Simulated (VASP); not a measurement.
# CuI (F-43m) in VASP: a series of runs, part 2 of 2

VASP 6.6.1. The steps go on from the part before.

### 4 Dielectric tensor, LDA

The input, INCAR:

```
SYSTEM = CuI
PREC = Accurate ; ENCUT = 520
EDIFF = 1E-8 ; ISMEAR = 0
SIGMA = 0.01 ; LREAL = .FALSE.
LASPH = .TRUE. ; NELM = 100
ALGO = Normal ; ISIF = 2
LWAVE = .FALSE. ; LCHARG = .FALSE.
GGA = CA ; LEPSILON = .TRUE.
```

The input, KPOINTS:

```
Automatic mesh
0
G
  8 8 8
  0 0 0
```

The input, POSCAR:

```
CuI
1.0
    0.0000000000      3.0315000000      3.0315000000
    3.0315000000      0.0000000000      3.0315000000
    3.0315000000      3.0315000000      0.0000000000
I Cu
1 1
Direct
    0.0000000000      0.0000000000      0.0000000000
    0.7500000000      0.7500000000      0.7500000000
```

Potentials or basis: VASP PAW LDA potentials, release 64 (I, Cu).

On the command line:

```
$ cat potpaw_LDA.64/I/POTCAR potpaw_LDA.64/Cu/POTCAR > POTCAR
$ mpirun -np 1 vasp_std > vasp.out
```

OUTCAR:

```text
SYSTEM = CuI
   PREC = Accurate
   ENCUT = 520
   EDIFF = 1E-8
   ISMEAR = 0
   LREAL = .FALSE.
   LASPH = .TRUE.
   NELM = 100
   ISIF = 2
   GGA = CA
   LEPSILON = .TRUE.

 ion  position               nearest neighbor table
   1  0.000  0.000  0.000-   2 2.63   2 2.63   2 2.63   2 2.63
   2  0.750  0.750  0.750-   1 2.63   1 2.63   1 2.63   1 2.63

  LATTYP: Found a face centered cubic cell.
 ALAT       =     6.0630000000

  Lattice vectors:

 A1 = (   0.0000000000,   3.0315000000,   3.0315000000)
 A2 = (   3.0315000000,   0.0000000000,   3.0315000000)
 A3 = (   3.0315000000,   3.0315000000,   0.0000000000)

Analysis of symmetry for initial positions (statically):
=====================================================================
 Subroutine PRICEL returns:
 Original cell was already a primitive cell.

 Routine SETGRP: Setting up the symmetry group for a
 face centered cubic supercell.

 Subroutine GETGRP returns: Found 24 space group operations
 (whereof 24 operations were pure point group operations)
 out of a pool of 48 trial point group operations.

The static configuration has the point symmetry T_d .

Analysis of symmetry for dynamics (positions and initial velocities):
=====================================================================
 Subroutine PRICEL returns:
 Original cell was already a primitive cell.

 Routine SETGRP: Setting up the symmetry group for a
 face centered cubic supercell.

 Subroutine GETGRP returns: Found 24 space group operations
 (whereof 24 operations were pure point group operations)
 out of a pool of 48 trial point group operations.

The dynamic configuration has the point symmetry T_d .

 Subroutine INISYM returns: Found 24 space group operations
 (whereof 24 operations are pure point group operations),
 and found     1 'primitive' translations

----------------------------------------------------------------------------------------

                                     Primitive cell

  volume of cell :      55.7189

  direct lattice vectors                    reciprocal lattice vectors
     0.000000000  3.031500000  3.031500000    -0.164934851  0.164934851  0.164934851
     3.031500000  0.000000000  3.031500000     0.164934851 -0.164934851  0.164934851
     3.031500000  3.031500000  0.000000000     0.164934851  0.164934851 -0.164934851

  length of vectors
     4.287188414  4.287188414  4.287188414     0.285675541  0.285675541  0.285675541

  position of ions in fractional coordinates (direct lattice)
     0.000000000  0.000000000  0.000000000
     0.750000000  0.750000000  0.750000000
[... 137 lines left out ...]
     10       5.1621      0.00000
     11       9.0326      0.00000
     12       9.0326      0.00000
     13       9.0326      0.00000
[... 354 lines left out ...]
  band No.  band energies     occupation
      1      -9.1700      2.00000
      2      -1.1291      2.00000
      3       0.0178      2.00000
      4       0.5309      2.00000
      5       2.1821      2.00000
      6       2.2575      2.00000
      7       2.3731      2.00000
      8       2.8130      2.00000
      9       3.1311      2.00000
     10       7.6056      0.00000
     11       8.7757      0.00000
     12      10.3471      0.00000
     13      11.4964      0.00000

 [... further k-points ...]

  FORCE on cell =-STRESS in cart. coord.  units (eV):
  Direction    XX          YY          ZZ          XY          YZ          ZX
  --------------------------------------------------------------------------------------
  -------------------------------------------------------------------------------------
  Total       -1.5096456     -1.5096456     -1.5096456     -0.0000000     -0.0000000      0.0000000
  in kB      -43.4093104    -43.4093104    -43.4093104     -0.0000000     -0.0000000      0.0000000
  external PRESSURE =     -43.4093104 kB  Pullay stress =       0.0000000 kB

 VOLUME and BASIS-vectors are now :
 -----------------------------------------------------------------------------
  energy-cutoff  :      520.00
  volume of cell :       55.72
      direct lattice vectors                 reciprocal lattice vectors
     0.000000000  3.031500000  3.031500000    -0.164934851  0.164934851  0.164934851
     3.031500000  0.000000000  3.031500000     0.164934851 -0.164934851  0.164934851
     3.031500000  3.031500000  0.000000000     0.164934851  0.164934851 -0.164934851

 POSITION                                       TOTAL-FORCE (eV/Angst)
 -----------------------------------------------------------------------------------
      0.00000      0.00000      0.00000         0.000000      0.000000      0.000000
      4.54725      4.54725      4.54725        -0.000000     -0.000000     -0.000000
 -----------------------------------------------------------------------------------
    total drift:                                0.000001      0.000001      0.000001

  FREE ENERGIE OF THE ION-ELECTRON SYSTEM (eV)
  ---------------------------------------------------
  free  energy   TOTEN  =        -6.9184657902 eV

  energy  without entropy=       -6.9184657902  energy(sigma->0) =       -6.91846579

 HEAD OF MICROSCOPIC STATIC DIELECTRIC TENSOR (INDEPENDENT PARTICLE, excluding Hartree and local field effects)
 ------------------------------------------------------
           7.360504    -0.000000    -0.000000
           0.000000     7.360504     0.000000
           0.000000    -0.000000     7.360504
 ------------------------------------------------------

 Free energy of the ion-electron system (eV)
  ---------------------------------------------------
  ---------------------------------------------------
  free energy    TOTEN  =        -0.95344988 eV

  energy without entropy =       -0.95344988

------------------------ aborting loop because EDIFF is reached ----------------------------------------

--------------------------------------- Ionic step        2  -------------------------------------------

------------------------ aborting loop because EDIFF is reached ----------------------------------------

--------------------------------------- Ionic step        3  -------------------------------------------

 Free energy of the ion-electron system (eV)
  ---------------------------------------------------
  ---------------------------------------------------
  free energy    TOTEN  =        -0.95345037 eV

  energy without entropy =       -0.95345037

------------------------ aborting loop because EDIFF is reached ----------------------------------------

 PIEZOELECTRIC TENSOR FIELD DIRECTION 3  (e Angst)
 -----------------------------------------------------------------------------
    -0.00223 -1.20913  0.00000           (  0.00000  0.09718  0.00000)
    -1.20913 -0.00223  0.00000           (  0.09718  0.00000  0.00000)
     0.00000  0.00000 -0.00045           (  0.00000  0.00000 -0.00001)

 PIEZOELECTRIC TENSOR FIELD DIRECTION 3  (C/m^2)
 -----------------------------------------------------------------------------
    -0.00064 -0.34768  0.00000
    -0.34768 -0.00064  0.00000
     0.00000  0.00000 -0.00013

 MACROSCOPIC STATIC DIELECTRIC TENSOR (including local field effects in DFT)
 ------------------------------------------------------
           6.914687     0.000000     0.000000
           0.000000     6.914687     0.000000
           0.000000     0.000000     6.914687
 ------------------------------------------------------

 PIEZOELECTRIC TENSOR (including local field effects)  for field in x, y, z        (e  Angst)
          XX          YY          ZZ          XY          YZ          ZX
  --------------------------------------------------------------------------------
  x    -0.00000    -0.00000    -0.00000     0.00000    -1.24584     0.00000
  y    -0.00000    -0.00000     0.00000     0.00000     0.00000    -1.24584
  z     0.00000     0.00000    -0.00000    -1.24584     0.00000     0.00000

 PIEZOELECTRIC TENSOR (including local field effects)  for field in x, y, z        (C/m^2)
          XX          YY          ZZ          XY          YZ          ZX
  --------------------------------------------------------------------------------
  x    -0.00000    -0.00000    -0.00000     0.00000    -0.35824     0.00000
  y    -0.00000    -0.00000     0.00000     0.00000     0.00000    -0.35824
  z     0.00000     0.00000    -0.00000    -0.35824     0.00000     0.00000

 BORN EFFECTIVE CHARGES (including local field effects) (in |e|, cummulative output)
 ---------------------------------------------------------------------------------
 ion    1
    1    -1.14970     0.00000    -0.00000
    2    -0.00000    -1.14970     0.00000
    3     0.00000    -0.00000    -1.14970
 ion    2
    1     1.14970    -0.00000     0.00000
    2     0.00000     1.14970    -0.00000
    3    -0.00000     0.00000     1.14970
```

stdout:

```text
POSCAR found type information on POSCAR I Cu
 POSCAR found :  2 types and       2 ions
 scaLAPACK will be used
 LDA part: xc-table for (Slater(with rela. corr.)+CA(PZ))
 , standard interpolation
 POSCAR, INCAR and KPOINTS ok, starting setup
 FFT: planning ... GRIDC
 FFT: planning ... GRID_SOFT
 FFT: planning ... GRID
 WAVECAR not read
 entering main loop
 Linear response reoptimize wavefunctions to high precision
 Linear response G [H, r] |phi>, progress :
  Direction:   1
 Linear response G [H, r] |phi>, progress :
  Direction:   2
 Linear response G [H, r] |phi>, progress :
  Direction:   3
 Linear response to external field (no local field effect), progress :
  Direction:   1
 dielectric tensor                  component  1 :     8.136     2.875     0.852
 Linear response to external field (no local field effect), progress :
  Direction:   2
 dielectric tensor                  component  2 :     2.876     8.565    -1.153
 Linear response to external field (no local field effect), progress :
  Direction:   3
 dielectric tensor                  component  3 :     0.849    -1.153     5.380
 Linear response to external field, progress :
  Direction:   1
 dielectric tensor                  component  1 :     6.915     1.291     0.602
 Linear response to external field, progress :
  Direction:   2
 dielectric tensor                  component  2 :     1.261     6.915     0.457
 Linear response to external field, progress :
  Direction:   3
 dielectric tensor                  component  3 :     0.984     0.910     6.915
 Born effective charges drift removed
```

Run time: 3.1 min. Hardware: 1 thread of Intel Xeon Platinum 8488C (Sapphire Rapids), shared host; peak memory 0.32 GiB.

What came out:

```
Band gap on the k mesh                  : 1.00 eV
Electronic dielectric tensor (diagonal) : 6.91
Born charges (mean of the diagonal)     : I -1.15; Cu +1.15 e
```

Levels at points of the mesh, in eV from the valence-band top:
```csv
k point,band 6,band 7,band 8,band 9,band 10,band 11,band 12,band 13
"(0.00, 0.00, 0.00)",-1.92,0.00,0.00,0.00,1.00,4.87,4.87,4.87
"(0.50, 0.00, 0.00)",-1.89,-1.85,-0.72,-0.72,2.07,5.40,5.40,7.25
"(0.50, 0.50, 0.00)",-1.86,-1.83,-1.55,-1.55,2.62,2.85,9.04,9.70
```

Electronic dielectric tensor:
```
6.91 0.00 0.00
0.00 6.91 0.00
0.00 0.00 6.91
```

Born effective charge tensors (e):
atom 1, I
```
-1.15  0.00  0.00
 0.00 -1.15  0.00
 0.00  0.00 -1.15
```
atom 2, Cu
```
1.15 0.00 0.00
0.00 1.15 0.00
0.00 0.00 1.15
```

Caveat: spin-orbit coupling is left out, which moves the levels of the heavy elements. As with any semilocal functional, this LDA gap is likely too small.

### 5 Overview

| task | level | potentials or basis | k mesh | gap on the mesh (eV) |
| --- | --- | --- | --- | --- |
| vibrations by perturbation theory | PBE | VASP PAW PBE potentials, release 64 (I, Cu) | 6 × 6 × 6 | - |
| dielectric tensor | PBEsol | VASP PAW PBE potentials, release 64 (I, Cu) | 8 × 8 × 8 | 1.03 |
| dielectric tensor | LDA | VASP PAW LDA potentials, release 64 (I, Cu) | 8 × 8 × 8 | 1.00 |

Alike in all rows: no spin polarisation; cell as given; cutoff (eV) 520; smearing gaussian 0.01 eV.

Caveats: spin-orbit coupling is left out, which moves the levels of the heavy elements; the PAW data sets were made with another functional, which shifts forces and pressure a little (at least some runs).

Absolute energies hang on the potentials; compare differences alone.
